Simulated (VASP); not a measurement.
Here is a VASP 6.6.1 calculation.

Contents of POSCAR:

```
GaAs
1.0
    0.0000000000      5.6820934217     -5.6820934217
    5.6820934217      5.6820934217      0.0000000000
    5.6820934217      0.0000000000     -5.6820934217
Ga As
8 8
Direct
    0.0000000000      0.0000000000      0.5000000000
    0.0000000000      0.5000000000      0.5000000000
    0.5000000000      0.0000000000      0.5000000000
    0.5000000000      0.5000000000      0.5000000000
    0.0000000000      0.0000000000      1.0000000000
    0.0000000000      0.5000000000      1.0000000000
    0.5000000000      0.0000000000      1.0000000000
    0.5000000000      0.5000000000      1.0000000000
    0.1250000000      0.1250000000      0.1250000000
    0.1250000000      0.6250000000      0.1250000000
    0.6250000000      0.1250000000      0.1250000000
    0.6250000000      0.6250000000      0.1250000000
    0.1250000000      0.1250000000      0.6250000000
    0.1250000000      0.6250000000      0.6250000000
    0.6250000000      0.1250000000      0.6250000000
    0.6250000000      0.6250000000      0.6250000000
```

File INCAR.step1:

```
SYSTEM = GaAs
  PREC = Accurate
  ENCUT = 520
  EDIFF = 1E-5
  ISMEAR = 0
  SIGMA = 0.01
  LREAL = Auto
  LASPH = .TRUE.
  NELM = 100
  ALGO = Normal
  ISIF = 2
  LWAVE = .TRUE.
  GGA = PE
  NBANDS = 86
  KPAR = 2
```

Contents of INCAR.step2:

```
SYSTEM = GaAs
  PREC = Accurate
  ENCUT = 520
  EDIFF = 1E-7
  ISMEAR = 0
  SIGMA = 0.01
  LREAL = Auto
  LASPH = .TRUE.
  NELM = 100
  ALGO = Normal
  ISIF = 2
  LWAVE = .FALSE.
  LCHARG = .TRUE.
  GGA = PE
  LHFCALC = .TRUE.
  HFSCREEN = 0.2079
  PRECFOCK = Fast
  LVHAR = .TRUE.
  ISTART = 1
  NBANDS = 86
  KPAR = 2
```

KPOINTS

```
Automatic mesh
0
G
  2 2 2
  0 0 0
```

Potentials or basis: VASP PAW PBE potentials, release 64 (Ga_d, As).

The run is started by

```console
$ cat potpaw_PBE.64/Ga_d/POTCAR potpaw_PBE.64/As/POTCAR > POTCAR
$ cp INCAR.step1 INCAR
$ mpirun -np 8 vasp_std > vasp.out
$ cp INCAR.step2 INCAR
$ mpirun -np 8 vasp_std > vasp.out
```

Question: Estimate the pressure.

Answer: 0.2 GPa.

Question: What does it give for the band gap on the k mesh?

Answer: 1.34 eV.

Caveat: the k points lie up to 0.48 Å⁻¹ apart; the PAW data sets were made with another functional, which shifts forces and pressure a little.

Cost: the HSE06 single point behind this (16 atoms in its input) took 10 min (wall time) on 8 MPI ranks of AMD EPYC 7R13 (Zen 3). The host was shared with other jobs, which can slow a run.
